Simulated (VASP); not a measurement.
# ZnCdSeS (Pmm2) in VASP: notebook

The runs below take ZnCdSeS through single point, with PBEsol.

All numbers are computed with VASP 6.6.1; they aren't measurements. Logs are shortened: lines on timing, memory, paths and dates and some standing lists are left out, and cuts for length are marked.

**1. The cell of the first run**

It takes space group Pmm2 (No. 25, orthorhombic). The conventional cell has a = 4.119 Å, b = 4.119 Å, c = 5.598 Å, α = 90.00°, β = 90.00°, γ = 90.00°. Cd (site symmetry mm2) has 2 S at 2.53 Å and 2 Se at 2.62 Å within 3.3 Å. S (site symmetry mm2) has 2 Zn at 2.38 Å and 2 Cd at 2.53 Å within 3.1 Å. Se (site symmetry mm2) has 2 Zn at 2.45 Å and 2 Cd at 2.62 Å within 3.2 Å. Within 3.1 Å of Zn (site symmetry mm2) lie 2 S at 2.38 Å and 2 Se at 2.45 Å.

**2. Single point, PBEsol**

Contents of INCAR:

```
ALGO = Normal
EDIFF = 1E-6
ENCUT = 400
GGA = PS
GGA_COMPAT = F
ISIF = 2
ISMEAR = -1
LASPH = T
LCHARG = T
LELF = T
LREAL = F
LVHAR = T
LWAVE = F
NBANDS = 26
NELM = 120
PREC = Accurate
SIGMA = 0.05
```

Contents of KPOINTS:

```
k-points
0
Gamma
  6 6 4
```

Contents of POSCAR:

```
ZnCdSeS
1.0
    2.9122460000      2.9122460000      0.0000000000
   -2.9122460000      2.9122460000      0.0000000000
    0.0000000000      0.0000000000      5.5980721793
Cd S Se Zn
1 1 1 1
Direct
    0.0000000000      0.0000000000      0.0205830000
    0.5000000000      0.0000000000      0.2819030000
    0.0000000000      0.5000000000      0.7323760000
    0.5000000000      0.5000000000      0.4946980000
```

Potentials or basis: VASP PAW PBE potentials, release 64 (Cd, S, Se, Zn).

The run is started by

```
$ cat potpaw_PBE.64/Cd/POTCAR potpaw_PBE.64/S/POTCAR potpaw_PBE.64/Se/POTCAR potpaw_PBE.64/Zn/POTCAR > POTCAR
$ mpirun -np 1 vasp_std > vasp.out
```

OUTCAR:

```text
EDIFF = 1E-6
   ENCUT = 400
   GGA = PS
   ISIF = 2
   ISMEAR = -1
   LASPH = T
   LREAL = F
   NELM = 120
   PREC = Accurate

 ion  position               nearest neighbor table
   1  0.000  0.000  0.021-   2 2.53   2 2.53   3 2.62   3 2.62
   2  0.500  0.000  0.282-   4 2.38   4 2.38   1 2.53   1 2.53
   3  0.000  0.500  0.732-   4 2.45   4 2.45   1 2.62   1 2.62
   4  0.500  0.500  0.495-   2 2.38   2 2.38   3 2.45   3 2.45

  LATTYP: Found a simple tetragonal cell.
 ALAT       =     4.1185377902
 C/A-ratio  =     1.3592377840

  Lattice vectors:

 A1 = (   2.9122460000,   2.9122460000,   0.0000000000)
 A2 = (  -2.9122460000,   2.9122460000,   0.0000000000)
 A3 = (   0.0000000000,   0.0000000000,   5.5980721793)

Analysis of symmetry for initial positions (statically):
=====================================================================
 Subroutine PRICEL returns:
 Original cell was already a primitive cell.

 Routine SETGRP: Setting up the symmetry group for a
 simple tetragonal supercell.

 Subroutine GETGRP returns: Found  4 space group operations
 (whereof  4 operations were pure point group operations)
 out of a pool of 16 trial point group operations.

The static configuration has the point symmetry C_2v.

Analysis of symmetry for dynamics (positions and initial velocities):
=====================================================================
 Subroutine PRICEL returns:
 Original cell was already a primitive cell.

 Routine SETGRP: Setting up the symmetry group for a
 simple tetragonal supercell.

 Subroutine GETGRP returns: Found  4 space group operations
 (whereof  4 operations were pure point group operations)
 out of a pool of 16 trial point group operations.

The dynamic configuration has the point symmetry C_2v.

 Subroutine INISYM returns: Found  4 space group operations
 (whereof  4 operations are pure point group operations),
 and found     1 'primitive' translations

----------------------------------------------------------------------------------------

                                     Primitive cell

  volume of cell :      94.9565

  direct lattice vectors                    reciprocal lattice vectors
     2.912246000  2.912246000  0.000000000     0.171688793  0.171688793  0.000000000
    -2.912246000  2.912246000  0.000000000    -0.171688793  0.171688793  0.000000000
     0.000000000  0.000000000  5.598072179     0.000000000  0.000000000  0.178632924

  length of vectors
     4.118537790  4.118537790  5.598072179     0.242804619  0.242804619  0.178632924

  position of ions in fractional coordinates (direct lattice)
     0.000000000  0.000000000  0.020583000
     0.500000000  0.000000000  0.281903000
     0.000000000  0.500000000  0.732376000
     0.500000000  0.500000000  0.494698000

  ion indices of the primitive-cell ions
   primitive index   ion index
                 1           1
                 2           2
                 3           3
                 4           4

----------------------------------------------------------------------------------------

 KPOINTS: k-points

Automatic generation of k-mesh.
 Grid dimensions read from file:
 generate k-points for:    6    6    4

 Generating k-lattice:

  Cartesian coordinates                     Fractional coordinates (reciprocal lattice)
     0.028614799  0.028614799  0.000000000     0.166666667  0.000000000  0.000000000
    -0.028614799  0.028614799  0.000000000     0.000000000  0.166666667  0.000000000
     0.000000000  0.000000000  0.044658231     0.000000000  0.000000000  0.250000000

  Length of vectors
     0.040467437  0.040467437  0.044658231

  Shift w.r.t. Gamma in fractional coordinates (k-lattice)
     0.000000000  0.000000000  0.000000000

 Subroutine IBZKPT returns following result:
 ===========================================

 Found     48 irreducible k-points:

 Following reciprocal coordinates:
            Coordinates               Weight
  0.000000  0.000000  0.000000      1.000000
  0.166667  0.000000  0.000000      2.000000
  0.000000  0.166667  0.000000      2.000000
  0.333333  0.000000  0.000000      2.000000
  0.000000  0.333333  0.000000      2.000000
  0.500000  0.000000  0.000000      1.000000
[... 16 lines left out ...]
  0.000000  0.500000  0.250000      2.000000
  0.166667  0.166667  0.250000      8.000000
 [... further k-points ...]
   k-points           NKPTS =     48   k-points in BZ     NKDIM =     48   number of bands    NBANDS=     26
   number of dos      NEDOS =    301   number of ions     NIONS =      4
   total plane-waves  NPLWV =  31360
   dimension x,y,z NGX =    28 NGY =   28 NGZ =   40
   dimension x,y,z NGXF=    56 NGYF=   56 NGZF=   80
   ions per type =               1   1   1   1
   NGX,Y,Z   is equivalent  to a cutoff of  11.30, 11.30, 11.88 a.u.
   NGXF,Y,Z  is equivalent  to a cutoff of  22.60, 22.60, 23.76 a.u.
 SYSTEM =  unknown system
   PREC   = accura    normal or accurate (medium, high low for compatibility)
   ISTART =      0    job   : 0-new  1-cont  2-samecut
   ICHARG =      2    charge: 1-file 2-atom 10-const
   ISPIN  =      1    spin polarized calculation?
   LNONCOLLINEAR =      F non collinear calculations
   LSORBIT =      F    spin-orbit coupling
   LASPH  =      T    aspherical Exc in radial PAW
   ENCUT  =  400.0 eV  29.40 Ry    5.42 a.u.   6.72  6.72  9.13*2*pi/ulx,y,z
   NELM   =    120;   NELMIN=  2; NELMDL= -5     # of ELM steps
   EDIFF  = 0.1E-05   stopping-criterion for ELM
   LREAL  =      F    real-space projection
   EDIFFG = 0.1E-04   stopping-criterion for IOM
   NSW    =      0    number of steps for IOM
   IBRION =     -1    ionic relax: 0-MD 1-quasi-New 2-CG
   NFREE  =      0    steps in history (QN), initial steepest desc. (CG)
   ISIF   =      2    stress and relaxation
   ISYM   =      2    0-nonsym 1-usesym 2-fastsym
   POTIM  = 0.5000    time-step for ionic-motion
   TEBEG  =    0.0;   TEEND  =   0.0 temperature during run
   PSTRESS=    0.0 pullay stress
   NELECT =      36.0000    total number of electrons
   NUPDOWN=      -1.0000    fix difference up-down
   EMIN   =  10.00;   EMAX   =-10.00  energy-range for DOS
   EFERMI =   0.00;   METHOD = LEGACY
   ISMEAR =    -1;   SIGMA  =   0.05  broadening in eV -4-tet -1-fermi 0-gaus
   EFERMI_NEDOS =   21; number of points for ismear=-14 and -15
   IALGO  =     38    algorithm
   IMIX   =      4    mixing-type and parameters
     AMIX     =   0.40;   BMIX     =  1.00
     AMIX_MAG =   1.60;   BMIX_MAG =  1.00
  volume/ion in A,a.u.               =      23.74       160.20
  Fermi-wavevector in a.u.,A,eV,Ry     =   1.184861  2.239063 19.101164  1.403896
  Thomas-Fermi vector in A             =   2.321067
   LORBIT       =      0    0 simple, 1 ext, 2 COOP (PROOUT), +10 PAW based schemes
   GGA     = PS    functional components
   LHFCALC =     F    Hartree Fock is set to
   AEXX    =    0.0000 exact exchange contribution
   IVDW    =     0    specifies the selected vdW correction
   LEPSILON=     F    determine dielectric tensor
   LRPA    =     F    only Hartree local field effects (RPA)
 non-spin polarized calculation
  energy-cutoff  :      400.00
  volume of cell :       94.96
 maximum number of plane-waves:      1742
   NGX = 13   NGY = 13   NGZ = 19

 number of electron      36.0000005 magnetization

 Free energy of the ion-electron system (eV)
  ---------------------------------------------------
  ext. energy  EPLUGINS =         0.00000000
  ---------------------------------------------------
  free energy    TOTEN  =       -13.56401854 eV

  energy without entropy =      -13.56401721  energy(sigma->0) =      -13.56401788

 E-fermi :   1.9123     XC(G=0):  -9.4679

 val. band max:        1.4149063080   @ k =   0.0000   0.0000   0.0000
 cond. band min:       2.3800401896   @ k =   0.0000   0.0000   0.0000
 fundamental gap:      0.9651338816
 Fermi energy:         1.9123179686

 k-point     1 :       0.0000    0.0000    0.0000
  band No.  band energies     occupation
      1     -11.4882      2.00000
      2     -10.5862      2.00000
      3      -6.3838      2.00000
      4      -6.3384      2.00000
      5      -6.2016      2.00000
      6      -6.1776      2.00000
[... 18 lines left out ...]
     25      11.1013      0.00000
     26      11.9656      0.00000

 k-point     2 :       0.1667    0.0000    0.0000
  band No.  band energies     occupation
      1     -11.3888      2.00000
      2     -10.5996      2.00000
      3      -6.3842      2.00000
      4      -6.3312      2.00000
      5      -6.1628      2.00000
      6      -6.1253      2.00000
[... 18 lines left out ...]
     25      10.5860      0.00000
     26      11.1671      0.00000

 k-point     3 :       0.0000    0.1667    0.0000
  band No.  band energies     occupation
      1     -11.3897      2.00000
      2     -10.5974      2.00000
      3      -6.3778      2.00000
      4      -6.3563      2.00000
      5      -6.1574      2.00000
      6      -6.1337      2.00000
[... 18 lines left out ...]
     25      10.6296      0.00000
     26      10.7087      0.00000

 k-point     4 :       0.3333    0.0000    0.0000
  band No.  band energies     occupation
      1     -11.1379      2.00000
      2     -10.6723      2.00000
      3      -6.3497      2.00000
      4      -6.3162      2.00000
      5      -6.0989      2.00000
      6      -6.0931      2.00000
[... 18 lines left out ...]
     25       9.7944      0.00000
     26       9.7987      0.00000
[... 496 lines left out ...]
      1     -10.8706      2.00000
      2     -10.8323      2.00000
      3      -6.3155      2.00000
      4      -6.2928      2.00000
      5      -6.1179      2.00000
      6      -6.0246      2.00000
[... 18 lines left out ...]
     25       9.2624      0.00000
     26       9.4481      0.00000

 k-point    23 :       0.0000    0.5000    0.2500
  band No.  band energies     occupation
      1     -10.9191      2.00000
      2     -10.7809      2.00000
      3      -6.3657      2.00000
      4      -6.2648      2.00000
      5      -6.1010      2.00000
      6      -6.0914      2.00000
[... 18 lines left out ...]
     25       9.0535      0.00000
     26       9.4805      0.00000

 k-point    24 :       0.1667    0.1667    0.2500
  band No.  band energies     occupation
      1     -11.2147      2.00000
      2     -10.6843      2.00000
      3      -6.3705      2.00000
      4      -6.3263      2.00000
      5      -6.1437      2.00000
      6      -6.1154      2.00000
[... 18 lines left out ...]
     25       8.5214      0.00000
     26      10.8318      0.00000

 [... further k-points ...]

------------------------ aborting loop because EDIFF is reached ----------------------------------------

  FORCE on cell =-STRESS in cart. coord.  units (eV):
  Direction    XX          YY          ZZ          XY          YZ          ZX
  --------------------------------------------------------------------------------------
  -------------------------------------------------------------------------------------
  Total       -0.8102921     -0.8102921     -0.0073499      0.2585942      0.0000000      0.0000000
  in kB      -13.6718588    -13.6718588     -0.1240135      4.3631959      0.0000000      0.0000000
  external PRESSURE =      -9.1559103 kB  Pullay stress =       0.0000000 kB

 VOLUME and BASIS-vectors are now :
 -----------------------------------------------------------------------------
  energy-cutoff  :      400.00
  volume of cell :       94.96
      direct lattice vectors                 reciprocal lattice vectors
     2.912246000  2.912246000  0.000000000     0.171688793  0.171688793  0.000000000
    -2.912246000  2.912246000  0.000000000    -0.171688793  0.171688793  0.000000000
     0.000000000  0.000000000  5.598072179     0.000000000  0.000000000  0.178632924

 POSITION                                       TOTAL-FORCE (eV/Angst)
 -----------------------------------------------------------------------------------
      0.00000      0.00000      0.11523        -0.000000     -0.000000     -0.010916
      1.45612      1.45612      1.57811        -0.000000     -0.000000      0.034837
     -1.45612      1.45612      4.09989        -0.000000     -0.000000     -0.011649
      0.00000      2.91225      2.76936         0.000000      0.000000     -0.012273
 -----------------------------------------------------------------------------------
    total drift:                                0.000000     -0.000000     -0.000705

  FREE ENERGIE OF THE ION-ELECTRON SYSTEM (eV)
  ---------------------------------------------------
  free  energy   TOTEN  =       -13.5640185435 eV

  energy  without entropy=      -13.5640172072  energy(sigma->0) =      -13.56401788
```

Run time: 99 s. Hardware: 1 thread of Intel Xeon 8481C, shared host; peak memory 0.24 GiB.

Results:

| Item | Value |
| --- | --- |
| Free energy | -13.5640 eV |
| Pressure | -0.9 GPa |
| Largest force | 0.035 eV/Å |
| Band gap on the k mesh | 0.97 eV |

Forces in eV/Å, atoms in the order of the input:
```
Cd   0.000  0.000 -0.011
S    0.000  0.000  0.035
Se   0.000  0.000 -0.012
Zn   0.000  0.000 -0.012
```

Caveat: the PAW data sets were made with another functional, which shifts forces and pressure a little.

**3. Single point, PBEsol**

This run uses another cell than the first one, of 23.99 Å³/atom.

Contents of INCAR:

```
PREC = Accurate
ENCUT = 400
EDIFF = 1E-6
ISMEAR = -1
SIGMA = 0.05
LREAL = F
LASPH = T
NELM = 120
ALGO = Normal
ISIF = 2
LWAVE = F
LCHARG = T
GGA = PS
LELF = T
LVHAR = T
NBANDS = 26
GGA_COMPAT = F
```

Contents of KPOINTS:

```
Automatic mesh
0
Gamma
  6 6 4
```

Contents of POSCAR:

```
ZnCdSeS
1.0
    2.9122460000      2.9122460000      0.0000000000
   -2.9122460000      2.9122460000      0.0000000000
    0.0000000000      0.0000000000      5.6572630000
Cd S Se Zn
1 1 1 1
Direct
    0.0000000000      0.0000000000      0.0000000000
    0.5000000000      0.0000000000      0.2573900000
    0.0000000000      0.5000000000      0.7573900000
    0.5000000000      0.5000000000      0.5147800000
```

Potentials or basis: VASP PAW PBE potentials, release 64 (Cd, S, Se, Zn).

The run is started by

```
$ cat potpaw_PBE.64/Cd/POTCAR potpaw_PBE.64/S/POTCAR potpaw_PBE.64/Se/POTCAR potpaw_PBE.64/Zn/POTCAR > POTCAR
$ mpirun -np 1 vasp_std > vasp.out
```

It took 93 s on 1 thread of Intel Xeon 8481C, shared host; peak memory 0.24 GiB.

The run converged. Its results:

* Free energy: -13.2571 eV
* Pressure: 0.0 GPa
* Largest force: 1.592 eV/Å
* Band gap on the k mesh: 0.95 eV

Forces on the atoms (eV/Å):
```
Cd   0.000  0.000  1.238
S    0.000  0.000  1.145
Se   0.000  0.000 -1.592
Zn   0.000  0.000 -0.791
```

Stress tensor (GPa, compression positive):
```
-0.11 -1.53  0.00
-1.53 -0.11  0.00
 0.00  0.00  0.11
```

Levels at points of the mesh, in eV from the valence-band top:
```csv
k point,band 16,band 17,band 18,band 19,band 20,band 21
"(0.00, 0.00, 0.00)",-0.10,-0.06,0.00,0.95,3.01,3.58
"(0.50, 0.00, 0.00)",-2.13,-1.03,-0.86,3.75,4.27,5.87
"(0.00, 0.50, 0.00)",-2.15,-1.08,-0.90,3.55,4.43,5.68
"(0.50, 0.50, 0.00)",-2.06,-1.98,-1.93,2.85,3.39,3.53
"(0.00, 0.00, 0.50)",-1.34,-1.12,-1.08,3.24,3.80,4.08
"(0.50, 0.00, 0.50)",-0.92,-0.80,-0.65,2.23,2.95,6.12
"(0.00, 0.50, 0.50)",-0.86,-0.84,-0.74,2.28,2.85,6.34
"(0.50, 0.50, 0.50)",-2.51,-2.47,-2.46,4.91,4.96,5.75
```

Caveat: the PAW data sets were made with another functional, which shifts forces and pressure a little.
